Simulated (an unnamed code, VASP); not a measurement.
**One calculation of W, two programs**

Contents of INCAR:

```
  PREC = Accurate
  ENCUT = 520
  EDIFF = 1E-6
  ISMEAR = 0
  SIGMA = 0.15
  LREAL = F
  LASPH = T
  NELM = 60
  ALGO = Fast
  ISIF = 2
  LWAVE = F
  LCHARG = F
  GGA = PE
  NBANDS = 13
```

The input KPOINTS:

```
regular mesh
0
Gamma
  22 22 22
```

POSCAR

```
W
1.0
   -0.7566634322      1.7811981549      1.7811981549
    1.7811981549     -0.7566634322      1.7811981549
    1.7811981549      1.7811981549     -0.7566634322
W
1
Direct
    0.0000000000      0.0000000000      0.0000000000
```

Input for the unnamed code:

```yaml
crystal:
  lattice:
    - [-0.7566634322, 1.7811981549, 1.7811981549]
    - [1.7811981549, -0.7566634322, 1.7811981549]
    - [1.7811981549, 1.7811981549, -0.7566634322]
  atoms:
    - { symbol: W, position: [0.0, 0.0, 0.0] }
basis:
  ecutwfc: 420
kpoints:
  mp_grid: { grid: [22, 22, 22] }
hamiltonian:
  xc: pbe
  pseudopotentials: { kind: paw, paw: { folder: soft_1 } }
scf:
  occupations: { method: gaussian, width: 0.15 }
output:
  forces: true
  stress: true
  eigenvalues: true
```

Alike in both runs: task single point; functional PBE; k mesh 22 × 22 × 22; occupations gaussian, width 0.15 eV; no spin polarisation.

|  | VASP | unnamed code |
| --- | --- | --- |
| version | VASP 6.6.1 | unnamed code |
| potentials or method | VASP PAW PBE potentials, release 64 (W_sv) | scalar-relativistic, plane waves, PAW |
| plane-wave cutoff (eV) | 520 | 420 |
| valence electrons in the cell | 14 | 14 |

The unnamed code gave:

| Item | Value |
| --- | --- |
| gap on the k mesh at the Fermi level (eV) | none |
| pressure (GPa) | 2.2 |
| traceless stress, the component that is largest in VASP (GPa) | 6.39 |

Task: Estimate VASP's values.

Result: gap on the k mesh at the Fermi level (eV): none; pressure (GPa): 2.7; traceless stress, the component that is largest in VASP (GPa): 6.43.

A gap of «none» marks a metal or a gap that the smearing closes. The functional is the same, so the differences come from potentials, cutoffs and numerics.

Spin-orbit coupling is off throughout.

Run times:

|  | unnamed code | VASP |
| --- | --- | --- |
| wall time | 9.8 s | not given |
| run on | 1 thread | 1 core |
| processor | Arm Neoverse V2 | Intel Xeon 6975P-C (Granite Rapids) |
| launch command | `dft run input.yaml --threads 1 --pin off --max-ram 2048MiB --backend cpu --events-out ev --progress --plain --runs-dir out` | `mpirun -np 1 vasp_std > vasp.out` |

Each time is that of a single run on a host shared with other jobs, which can slow it. A run may also have computed things that aren't shown. The unnamed code was a development build. These times show the scale of the cost.
